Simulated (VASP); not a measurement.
# SnSe2 in VASP: settings compared

The runs below take SnSe2 through relaxation of cell and atoms, with PBE, PBEsol.

All numbers are computed with VASP 6.6.1; they aren't measurements. Logs are shortened: lines on timing, memory, paths and dates and some standing lists are left out, and cuts for length are marked.

### 1 The cell of the first run

The cell holds a slab with vacuum, 3 atoms: a = 3.855 Å, b = 3.855 Å, c = 18.000 Å, α = 90.00°, β = 90.00°, γ = 120.00°.

### 2 Relaxation of cell and atoms, PBE

INCAR

```
SYSTEM = SnSe2
PREC = Accurate
ENCUT = 600
EDIFF = 1E-6
ISMEAR = -1
SIGMA = 0.02
LREAL = .FALSE.
LASPH = .TRUE.
NELM = 80
ALGO = Normal
ISIF = 3
LWAVE = .FALSE.
LCHARG = .FALSE.
LDIPOL = .TRUE.
IDIPOL = 3
DIPOL = 0.5 0.5 0.500
GGA = PE
IBRION = 2
NSW = 80
EDIFFG = -0.005
```

KPOINTS

```
Automatic mesh
0
G
  12 12 1
  0 0 0
```

POSCAR

```
SnSe2
1.0
    3.8545658600      0.0000000000      0.0000000000
   -1.9272829300      3.3381519553      0.0000000000
    0.0000000000      0.0000000000     18.0000000000
Sn Se
1 2
Direct
    0.0000000000      0.0000000000      0.5000000000
    0.3333333333      0.6666666667      0.5870142606
    0.6666666667      0.3333333333      0.4129857394
```

Potentials or basis: VASP PAW PBE potentials, release 64 (Sn_d, Se).

On the command line:

```bash
cat potpaw_PBE.64/Sn_d/POTCAR potpaw_PBE.64/Se/POTCAR > POTCAR
mpirun -np 1 vasp_std > vasp.out
```

OUTCAR:

```text
SYSTEM = SnSe2
   PREC = Accurate
   ENCUT = 600
   EDIFF = 1E-6
   ISMEAR = -1
   LREAL = .FALSE.
   LASPH = .TRUE.
   NELM = 80
   ISIF = 3
   GGA = PE
   IBRION = 2
   NSW = 80
   EDIFFG = -0.005

 ion  position               nearest neighbor table
   1  0.000  0.000  0.500-   2 2.72   3 2.72   2 2.72   3 2.72   3 2.72   2 2.72
   2  0.333  0.667  0.587-   1 2.72   1 2.72   1 2.72
   3  0.667  0.333  0.413-   1 2.72   1 2.72   1 2.72

  LATTYP: Found a hexagonal cell.
 ALAT       =     3.8545658600
 C/A-ratio  =     4.6697865995

  Lattice vectors:

 A1 = (   3.8545658600,   0.0000000000,   0.0000000000)
 A2 = (  -1.9272829300,   3.3381519553,   0.0000000000)
 A3 = (   0.0000000000,   0.0000000000,  18.0000000000)

Analysis of symmetry for initial positions (statically):
=====================================================================
 Subroutine PRICEL returns:
 Original cell was already a primitive cell.

 Routine SETGRP: Setting up the symmetry group for a
 hexagonal supercell.

 Subroutine GETGRP returns: Found 12 space group operations
 (whereof 12 operations were pure point group operations)
 out of a pool of 24 trial point group operations.

The static configuration has the point symmetry D_3d.

Analysis of symmetry for dynamics (positions and initial velocities):
=====================================================================
 Subroutine PRICEL returns:
 Original cell was already a primitive cell.

 Routine SETGRP: Setting up the symmetry group for a
 hexagonal supercell.

 Subroutine GETGRP returns: Found 12 space group operations
 (whereof 12 operations were pure point group operations)
 out of a pool of 24 trial point group operations.

The dynamic configuration has the point symmetry D_3d.

 Subroutine INISYM returns: Found 12 space group operations
 (whereof 12 operations are pure point group operations),
 and found     1 'primitive' translations

----------------------------------------------------------------------------------------

                                     Primitive cell

  volume of cell :     231.6083

  direct lattice vectors                    reciprocal lattice vectors
     3.854565860  0.000000000  0.000000000     0.259432589  0.149783475  0.000000000
    -1.927282930  3.338151955  0.000000000     0.000000000  0.299566950  0.000000000
     0.000000000  0.000000000 18.000000000     0.000000000  0.000000000  0.055555556

  length of vectors
     3.854565860  3.854565860 18.000000000     0.299566950  0.299566950  0.055555556

  position of ions in fractional coordinates (direct lattice)
     0.000000000  0.000000000  0.500000000
     0.333333333  0.666666667  0.587014261
     0.666666667  0.333333333  0.412985739

  ion indices of the primitive-cell ions
   primitive index   ion index
                 1           1
                 2           2
                 3           3

----------------------------------------------------------------------------------------

 KPOINTS: Automatic mesh

Automatic generation of k-mesh.
 Grid dimensions read from file:
 generate k-points for:   12   12    1

 Generating k-lattice:

  Cartesian coordinates                     Fractional coordinates (reciprocal lattice)
     0.021619382  0.012481956  0.000000000     0.083333333 -0.000000000  0.000000000
     0.000000000  0.024963913  0.000000000     0.000000000  0.083333333  0.000000000
     0.000000000  0.000000000  0.055555556     0.000000000  0.000000000  1.000000000

  Length of vectors
     0.024963913  0.024963913  0.055555556

  Shift w.r.t. Gamma in fractional coordinates (k-lattice)
     0.000000000  0.000000000  0.000000000

 Subroutine IBZKPT returns following result:
 ===========================================

 Found     19 irreducible k-points:

 Following reciprocal coordinates:
            Coordinates               Weight
  0.000000  0.000000  0.000000      1.000000
  0.083333  0.000000  0.000000      6.000000
  0.166667  0.000000  0.000000      6.000000
  0.250000  0.000000  0.000000      6.000000
  0.333333  0.000000  0.000000      6.000000
  0.416667  0.000000  0.000000      6.000000
[... 11 lines left out ...]
  0.333333  0.250000  0.000000     12.000000
  0.333333  0.333333  0.000000      2.000000
   k-points           NKPTS =     19   k-points in BZ     NKDIM =     19   number of bands    NBANDS=     17
   number of dos      NEDOS =    301   number of ions     NIONS =      3
   total plane-waves  NPLWV = 147456
   dimension x,y,z NGX =    32 NGY =   32 NGZ =  144
   dimension x,y,z NGXF=    64 NGYF=   64 NGZF=  288
   ions per type =               1   2
   NGX,Y,Z   is equivalent  to a cutoff of  13.80, 13.80, 13.30 a.u.
   NGXF,Y,Z  is equivalent  to a cutoff of  27.60, 27.60, 26.60 a.u.
 SYSTEM =  SnSe2
   PREC   = accura    normal or accurate (medium, high low for compatibility)
   ISTART =      0    job   : 0-new  1-cont  2-samecut
   ICHARG =      2    charge: 1-file 2-atom 10-const
   ISPIN  =      1    spin polarized calculation?
   LNONCOLLINEAR =      F non collinear calculations
   LSORBIT =      F    spin-orbit coupling
   LASPH  =      T    aspherical Exc in radial PAW
   ENCUT  =  600.0 eV  44.10 Ry    6.64 a.u.   7.70  7.70 35.95*2*pi/ulx,y,z
   NELM   =     80;   NELMIN=  2; NELMDL= -5     # of ELM steps
   EDIFF  = 0.1E-05   stopping-criterion for ELM
   LREAL  =      F    real-space projection
   EDIFFG = -.5E-02   stopping-criterion for IOM
   NSW    =     80    number of steps for IOM
   IBRION =      2    ionic relax: 0-MD 1-quasi-New 2-CG
   NFREE  =      1    steps in history (QN), initial steepest desc. (CG)
   ISIF   =      3    stress and relaxation
   ISYM   =      2    0-nonsym 1-usesym 2-fastsym
   POTIM  = 0.5000    time-step for ionic-motion
   TEBEG  =    0.0;   TEEND  =   0.0 temperature during run
   PSTRESS=    0.0 pullay stress
   NELECT =      26.0000    total number of electrons
   NUPDOWN=      -1.0000    fix difference up-down
   EMIN   =  10.00;   EMAX   =-10.00  energy-range for DOS
   EFERMI =   0.00;   METHOD = LEGACY
   ISMEAR =    -1;   SIGMA  =   0.02  broadening in eV -4-tet -1-fermi 0-gaus
   EFERMI_NEDOS =   21; number of points for ismear=-14 and -15
   IALGO  =     38    algorithm
   IMIX   =      4    mixing-type and parameters
     AMIX     =   0.40;   BMIX     =  1.00
     AMIX_MAG =   1.60;   BMIX_MAG =  1.00
  volume/ion in A,a.u.               =      77.20       520.99
  Fermi-wavevector in a.u.,A,eV,Ry     =   0.789735  1.492382  8.485695  0.623681
  Thomas-Fermi vector in A             =   1.894936
   LORBIT       =      0    0 simple, 1 ext, 2 COOP (PROOUT), +10 PAW based schemes
   GGA     = PE    functional components
   LHFCALC =     F    Hartree Fock is set to
   AEXX    =    0.0000 exact exchange contribution
   IVDW    =     0    specifies the selected vdW correction
   LEPSILON=     F    determine dielectric tensor
   LRPA    =     F    only Hartree local field effects (RPA)
 conjugate gradient relaxation of ions
 non-spin polarized calculation
  energy-cutoff  :      600.00
  volume of cell :      231.61
 maximum number of plane-waves:      7763
 NGX is ok and might be reduce to    32
   NGX = 15   NGY = 15   NGZ = 71

--------------------------------------- Ionic step        1  -------------------------------------------

 number of electron      26.0000000 magnetization

 dipolmoment           0.000000      0.000000      0.000000 electrons x Angstroem

 Free energy of the ion-electron system (eV)
  ---------------------------------------------------
  ext. energy  EPLUGINS =         0.00000000
  ---------------------------------------------------
  free energy    TOTEN  =       -11.85168520 eV

  energy without entropy =      -11.85168520  energy(sigma->0) =      -11.85168520

------------------------ aborting loop because EDIFF is reached ----------------------------------------

  FORCE on cell =-STRESS in cart. coord.  units (eV):
  Direction    XX          YY          ZZ          XY          YZ          ZX
  --------------------------------------------------------------------------------------
  -------------------------------------------------------------------------------------
  Total        0.6506081      0.6506081      1.0193680      0.0000000      0.0000000      0.0000000
  in kB        4.5006573      4.5006573      7.0515970      0.0000000      0.0000000      0.0000000
  external PRESSURE =       5.3509705 kB  Pullay stress =       0.0000000 kB

 VOLUME and BASIS-vectors are now :
 -----------------------------------------------------------------------------
  energy-cutoff  :      600.00
  volume of cell :      231.61
      direct lattice vectors                 reciprocal lattice vectors
     3.854565860  0.000000000  0.000000000     0.259432589  0.149783475  0.000000000
    -1.927282930  3.338151955  0.000000000     0.000000000  0.299566950  0.000000000
     0.000000000  0.000000000 18.000000000     0.000000000  0.000000000  0.055555556
[... 122 lines left out ...]
  FREE ENERGIE OF THE ION-ELECTRON SYSTEM (eV)
  ---------------------------------------------------
  free  energy   TOTEN  =       -11.8636239767 eV

  energy  without entropy=      -11.8636239765  energy(sigma->0) =      -11.86362398

--------------------------------------- Ionic step        5  -------------------------------------------

 number of electron      26.0000000 magnetization

 dipolmoment          -0.000000      0.000000      0.000000 electrons x Angstroem

 Free energy of the ion-electron system (eV)
  ---------------------------------------------------
  ext. energy  EPLUGINS =         0.00000000
  ---------------------------------------------------
  free energy    TOTEN  =       -11.86367670 eV

  energy without entropy =      -11.86367670  energy(sigma->0) =      -11.86367670

 E-fermi :  -2.3500     XC(G=0):  -3.7397

 val. band max:       -2.7608725590   @ k =   0.1667   0.0000   0.0000
 cond. band min:      -1.9686486665   @ k =   0.5000   0.0000   0.0000
 fundamental gap:      0.7922238925
 Fermi energy:        -2.3499525995

 k-point     1 :       0.0000    0.0000    0.0000
  band No.  band energies     occupation
      1     -23.8637      2.00000
      2     -23.8637      2.00000
      3     -23.8306      2.00000
      4     -23.8217      2.00000
      5     -23.8217      2.00000
      6     -16.0743      2.00000
[... 9 lines left out ...]
     16       1.8129      0.00000
     17       1.8129      0.00000
[... 341 lines left out ...]
 k-point    19 :       0.3333    0.3333    0.0000
  band No.  band energies     occupation
      1     -23.8748      2.00000
      2     -23.8748      2.00000
      3     -23.8222      2.00000
      4     -23.8222      2.00000
      5     -23.8042      2.00000
      6     -14.3099      2.00000
[... 9 lines left out ...]
     16       2.5078      0.00000
     17       3.7731      0.00000

------------------------ aborting loop because EDIFF is reached ----------------------------------------

 vacuum level on the upper side and lower side of the slab       (xc-potential included)        -0.006        -0.006

  FORCE on cell =-STRESS in cart. coord.  units (eV):
  Direction    XX          YY          ZZ          XY          YZ          ZX
  --------------------------------------------------------------------------------------
  -------------------------------------------------------------------------------------
  Total       -0.0034802     -0.0034802     -0.0002445     -0.0000000     -0.0000000      0.0000000
  in kB       -0.0236147     -0.0236147     -0.0016588     -0.0000000     -0.0000000      0.0000000
  external PRESSURE =      -0.0162960 kB  Pullay stress =       0.0000000 kB

 VOLUME and BASIS-vectors are now :
 -----------------------------------------------------------------------------
  energy-cutoff  :      600.00
  volume of cell :      236.12
      direct lattice vectors                 reciprocal lattice vectors
     3.869263157  0.000000000 -0.000000000     0.258447141  0.149214526  0.000000000
    -1.934631578  3.350880188  0.000000000    -0.000000000  0.298429053 -0.000000000
    -0.000000000  0.000000000 18.211512733     0.000000000 -0.000000000  0.054910320

 POSITION                                       TOTAL-FORCE (eV/Angst)
 -----------------------------------------------------------------------------------
     -0.00000      0.00000      9.10576        -0.000000     -0.000000     -0.000000
     -0.00000      2.23392     10.70199        -0.000000      0.000000      0.000321
      1.93463      1.11696      7.50952         0.000000     -0.000000     -0.000321
 -----------------------------------------------------------------------------------
    total drift:                                0.000000     -0.000000      0.000000

  FREE ENERGIE OF THE ION-ELECTRON SYSTEM (eV)
  ---------------------------------------------------
  free  energy   TOTEN  =       -11.8636767034 eV

  energy  without entropy=      -11.8636767033  energy(sigma->0) =      -11.86367670

 reached required accuracy - stopping structural energy minimisation

 vacuum level on the upper side and lower side of the slab         3.297         3.297
```

It took 21 min on 1 thread of Intel Xeon 8259CL, shared host; peak memory 0.48 GiB.

What came out:

* Free energy: -11.8637 eV
* Relaxed cell: a = 3.869 Å, b = 3.869 Å, c = 18.212 Å, α = 90.00°, β = 90.00°, γ = 120.00°
* Space group after relaxing (to 0.1 Å): P-3m1 (No. 164)
* Energy gained by relaxing: 4.0 meV/atom
* Ionic steps: 5
* Band gap on the k mesh: 0.79 eV (least direct gap 1.10 eV)

The path:
| step | energy change (eV) | largest force (eV/Å) | pressure (GPa) | volume (Å³) |
| --- | --- | --- | --- | --- |
| 1 | 0.0000 | 0.3264 | 0.54 | 231.61 |
| 2 | -0.0059 | 0.1734 | -0.39 | 240.36 |
| 3 | -0.0116 | 0.0264 | -0.03 | 236.67 |
| 4 | -0.0119 | 0.0104 | -0.01 | 236.33 |
| 5 | -0.0120 | 0.0003 | 0.00 | 236.12 |

Final structure:
```xyz
3
Lattice="3.8693 0.0000 0.0000 -1.9346 3.3509 0.0000 0.0000 0.0000 18.2115" Properties=species:S:1:pos:R:3 pbc="T T T"
Sn    0.0000    0.0000    9.1058
Se    0.0000    2.2339   10.7020
Se    1.9346    1.1170    7.5095
```

Caveat: the relaxation moved the vacuum too, so the length across it says nothing of the material; semilocal functionals underestimate gaps, and a narrow one can read as zero; spin-orbit coupling is left out, which moves the levels of the heavy elements.

(Part 1 of 2 ends here.)
